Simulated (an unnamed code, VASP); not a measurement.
## One calculation of NbCSeS, two programs

```
Nb S Se C
1.0
     3.37737    0.00000    0.00000
    -1.68868    2.92489    0.00000
     0.00000    0.00000   20.24271
Nb S Se C
1 1 1 1
Direct
  0.00000 0.00000 0.28331
  0.33333 0.66667 0.35779
  0.33333 0.66667 0.19760
  0.44444 0.55556 0.42695
```

Alike in both runs: task single point; functional PBE; dispersion D3(BJ); k mesh 9 × 9 × 1; occupations gaussian, width 0.1 eV; collinear spin.

|  | VASP | unnamed code |
| --- | --- | --- |
| version | VASP 6.6.1 | unnamed code |
| potentials or method | VASP PAW PBE potentials, release 64 (Nb_sv, S, Se, C), cutoff 520 eV | scalar-relativistic, plane waves, PAW |
| valence electrons in the cell | 29 | 39 |

|  | VASP | unnamed code | unnamed code less VASP |
| --- | --- | --- | --- |
| gap on the k mesh at the Fermi level (eV) | none | none | - |
| rms of the force components (eV/Å) | 1.765 | 1.807 | +0.0421 |
| net moment per atom (μB) | 0.25 | 0.25 | 0.000 |
| size of the moment on the site where the two differ most (μB) | 0.36 | 0.28 | -0.071 |

Site moments also hang on the region over which each program counts them. Atom by atom the forces differ by 0.042 eV/Å (rms over components). A gap of «none» marks a metal or a gap that the smearing closes. VASP's potentials hold 29 valence electrons a cell and the unnamed code's 39, so a difference there can come from the potentials and not from the codes.

Time and hardware:

|  | VASP | unnamed code |
| --- | --- | --- |
| wall time | not given | 27 s |
| run on | 1 core | 1 thread |
| processor | Intel Xeon 6975P-C (Granite Rapids) | Intel Xeon Platinum 8488C (Sapphire Rapids) |
| launch command | `mpirun -np 1 vasp_std > vasp.out` | `dft run input.yaml --threads 1 --pin off --max-ram 3072MiB --backend cpu --events-out ev --progress --plain --runs-dir out` |

Each time is that of a single run on a shared host, so it is rough. A run may also have computed things that aren't shown. The unnamed code was a development build.
